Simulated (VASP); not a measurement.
Wanted: the native input for a VASP 6.6.1 run.

```
Task                   : single point
Functional             : PBE
Potentials or basis    : VASP PAW PBE potentials, release 64 (Te, Sb, N)
Cutoff                 : 520 eV
k mesh                 : 7 × 7 × 3
Occupations            : fermi-dirac, width 0.05 eV
Spin                   : no spin polarisation
Dipole correction      : no
Further INCAR settings : ALGO = Normal; EDIFF = 1e-06; NBANDS = 25
```

The structure of SbTeN lies in POSCAR:

```
SbTeN
1.0
    3.9574490000      0.0000000000      0.0000000000
    0.0000000000      3.9574490000      0.0000000000
    0.0000000000      0.0000000000      9.7684610000
Te Sb N
2 2 2
Direct
   -0.0058950000      0.5028540000      0.4512620000
    0.5006290000      0.0136300000      0.5549080000
   -0.0041300000      0.4898460000      0.8941780000
    0.5015350000     -0.0005280000      0.1108970000
   -0.0116420000      0.0073830000     -0.0029570000
    0.4909890000      0.5113070000     -0.0014630000
```

This cell differs from its parent crystal: atoms moved at random.

One way to write it, as run:

INCAR

```
SYSTEM = SbTeN
PREC = Accurate ; ENCUT = 520
EDIFF = 1E-6 ; ISMEAR = -1
SIGMA = 0.05 ; LREAL = .FALSE.
LASPH = .TRUE. ; NELM = 60
ALGO = Normal ; ISIF = 2
LWAVE = .FALSE. ; LCHARG = .TRUE.
GGA = PE ; LELF = .TRUE.
LVHAR = .TRUE. ; NBANDS = 25
```

KPOINTS

```
Automatic mesh
0
G
  7 7 3
  0 0 0
```

Potentials or basis: VASP PAW PBE potentials, release 64 (Te, Sb, N).

The run is started by

```sh
$ cat potpaw_PBE.64/Te/POTCAR potpaw_PBE.64/Sb/POTCAR potpaw_PBE.64/N/POTCAR > POTCAR
$ mpirun -np 1 vasp_std > vasp.out
```

Results of the run:

| Quantity | Value |
| --- | --- |
| Pressure | -0.9 GPa |
| Largest force | 1.127 eV/Å |
| Band gap on the k mesh | zero (bands 16 and 17 overlap by 0.09 eV) |

Caveat: the cell differs from its parent crystal (atoms moved at random); spin-orbit coupling is left out, which moves the levels of the heavy elements; forces of over 1 eV/Å act on the atoms, so gaps and moduli don't describe the material at rest.

It took 4.2 min on 1 thread of AMD EPYC 7R43 64-Core Processor (Zen 3), with other jobs on the host, peak memory 0.4 GiB.
